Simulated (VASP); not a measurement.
Input of a VASP 6.6.1 run:

Contents of INCAR:

```
SYSTEM = C
PREC = Accurate ; ENCUT = 1000
EDIFF = 1E-6 ; ISMEAR = 0
SIGMA = 0.05 ; LREAL = Auto
LASPH = .TRUE. ; NELM = 120
ALGO = Normal ; ISIF = 2
LWAVE = .FALSE. ; LCHARG = .FALSE.
GGA = PS ; NBANDS = 43
GGA_COMPAT = .FALSE.
```

The input KPOINTS:

```
Automatic mesh
0
G
  6 6 6
  0 0 0
```

POSCAR

```
C
1.0
    0.0000000000      3.5537981836     -3.5537981836
   -3.5537981836      0.0000000000     -3.5537981836
   -3.5537981836      3.5537981836      0.0000000000
C
15
Direct
    0.2500000000      0.7500000000      0.2500000000
    0.7500000000      0.2500000000      0.2500000000
    0.2500000000      0.2500000000      0.2500000000
    0.7500000000      0.7500000000      0.7500000000
    0.2500000000      0.7500000000      0.7500000000
    0.7500000000      0.2500000000      0.7500000000
    0.2500000000      0.2500000000      0.7500000000
    0.8750000000      0.3750000000      0.3750000000
    0.3750000000      0.3750000000      0.3750000000
    0.8437500000      0.8437500000      0.3437500000
    0.3750000000      0.8750000000      0.3750000000
    0.8750000000      0.3750000000      0.8750000000
    0.3750000000      0.3750000000      0.8750000000
    0.8750000000      0.8750000000      0.8750000000
    0.3750000000      0.8750000000      0.8750000000
```

Potentials or basis: VASP PAW PBE potentials, release 64 (C_h).

Run with:

```bash
$ cat potpaw_PBE.64/C_h/POTCAR > POTCAR
$ mpirun -np 1 vasp_std > vasp.out
```

Problem. Estimate the largest force.

Solution. 5.784 eV/Å.

Problem. Estimate the band gap on the k mesh.

Solution. Zero (bands 30 and 31 overlap by 2.48 eV).

Stress tensor (GPa, compression positive):
```
-10.92   9.27  -9.27
  9.27 -10.92   9.27
 -9.27   9.27 -10.92
```

Caveat: the cell differs from its parent crystal (atoms taken out, atom 10 moved 0.250 of the way to it and +0.000 Å across, host rigid); the PAW data sets were made with another functional, which shifts forces and pressure a little.

The PBEsol single point behind this (15 atoms in its input) needed 17 min on one MPI rank of Intel Xeon 6975P-C (Granite Rapids). The machine was shared, so the time is rough.
